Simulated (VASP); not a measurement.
Here is a VASP 6.6.1 calculation.

Contents of INCAR:

```
SYSTEM = H2Pt9Se18S
  ALGO = Normal
  EDIFF = 1E-6
  ENCUT = 400
  GGA = PS
  GGA_COMPAT = .FALSE.
  ISIF = 2
  ISMEAR = -1
  LASPH = .TRUE.
  LCHARG = .TRUE.
  LELF = .TRUE.
  LREAL = .FALSE.
  LVHAR = .TRUE.
  LWAVE = .FALSE.
  NBANDS = 124
  NELECT = 194.0
  NELM = 120
  NELMDL = -8
  PREC = Accurate
  SIGMA = 0.05
```

Contents of KPOINTS:

```
k-points
0
G
  1 1 1
  0 0 0
```

File POSCAR:

```
H2Pt9Se18S
1.0
   11.2500000000      0.0000000000      0.0000000000
   -5.6250000000      9.7427860000      0.0000000000
    0.0000000000      0.0000000000     13.9000000000
Pt Se S H
9 18 1 2
Direct
    0.0241738922      0.0227655621      0.1567194245
   -0.0044805627      0.3376344302      0.1738057554
    0.0064571355      0.6710298266      0.1904316547
    0.3406924325      0.0040337538      0.1630431655
    0.3540386246      0.3363616937      0.1607482014
    0.3376242174      0.6633728792      0.1556834532
    0.6624810842     -0.0109311649      0.1579784173
    0.6626266717      0.3262311212      0.1940071942
    0.6775281726      0.6837674562      0.1704532374
    0.2402230542      0.1279305529      0.2429208633
    0.1243821938      0.2438932765      0.0718057554
    0.2134802623      0.4359738580      0.2527410072
    0.1180797087      0.5583105284      0.0654604317
    0.2223493281      0.7557386563      0.2526115108
    0.1171513643      0.8841516174      0.0775323741
    0.5402751729      0.0959992347      0.2574820144
    0.4826020731      0.2384841461      0.0707122302
    0.5339583936      0.4346190094      0.2608633094
    0.4671474543      0.5575304641      0.0664604317
    0.5465908443      0.7783194663      0.2458057554
    0.4320519892      0.8705928674      0.0611079137
    0.8702435787      0.1002382686      0.2572877698
    0.7806522595      0.2235089635      0.0935755396
    0.8821020720      0.4514930329      0.2839280576
    0.8016043682      0.5681331808      0.0895899281
    0.8950810677      0.8216643576      0.2709496403
    0.8021075545      0.8821706645      0.0582733813
    0.3938814679      0.8643318246      0.4910359712
    0.5237208278      1.0058416556      0.5135035971
    0.4246168445      0.8153314668      0.5826402878
```

Potentials or basis: VASP PAW PBE potentials, release 64 (Pt, Se, S, H).

The run is started by

```console
$ cat potpaw_PBE.64/Pt/POTCAR potpaw_PBE.64/Se/POTCAR potpaw_PBE.64/S/POTCAR potpaw_PBE.64/H/POTCAR > POTCAR
$ mpirun -np 1 vasp_gam > vasp.out
```

What does it give for the largest force?

3.768 eV/Å.

Forces on the atoms (eV/Å):
```
Pt  -1.336 -0.668 -0.119
Pt  -0.252  0.258 -0.186
Pt  -1.150 -0.605 -0.547
Pt   0.187 -0.573 -1.170
Pt  -1.424  0.256 -1.907
Pt   0.016 -1.516 -1.161
Pt  -0.071  0.197 -1.089
Pt   0.276  1.032  0.071
Pt   0.715 -0.077 -0.521
Se  -0.188 -1.380  1.296
Se  -0.165 -0.114 -0.505
Se   0.860  0.337  0.473
Se  -0.799 -0.526  0.428
Se   0.676  1.662  0.896
Se  -0.350  0.117 -0.423
Se   1.145  0.037  1.127
Se  -1.015 -0.847 -0.712
Se   2.337  1.955  1.820
Se  -0.500  0.351 -0.328
Se   0.618 -0.264  1.060
Se   0.481  1.173 -0.583
Se   0.947  0.368  0.187
Se  -0.556 -0.088 -1.042
Se   0.342 -0.123 -0.107
Se  -0.769 -0.534  0.129
Se   0.416 -0.807  0.083
Se  -0.456  0.385 -0.004
S    1.195  1.550  3.220
H   -0.851 -1.377 -0.011
H   -0.329 -0.179 -0.373
```

Caveat: the k points lie up to 0.64 Å⁻¹ apart; the cell carries a net charge on a neutralising background, which shifts energy and pressure; the PAW data sets were made with another functional, which shifts forces and pressure a little.

Time and hardware: the PBEsol single point behind this (30 atoms in its input) needed 26 min of wall time on one MPI rank of Intel Xeon 8259CL. The host was shared with other jobs.
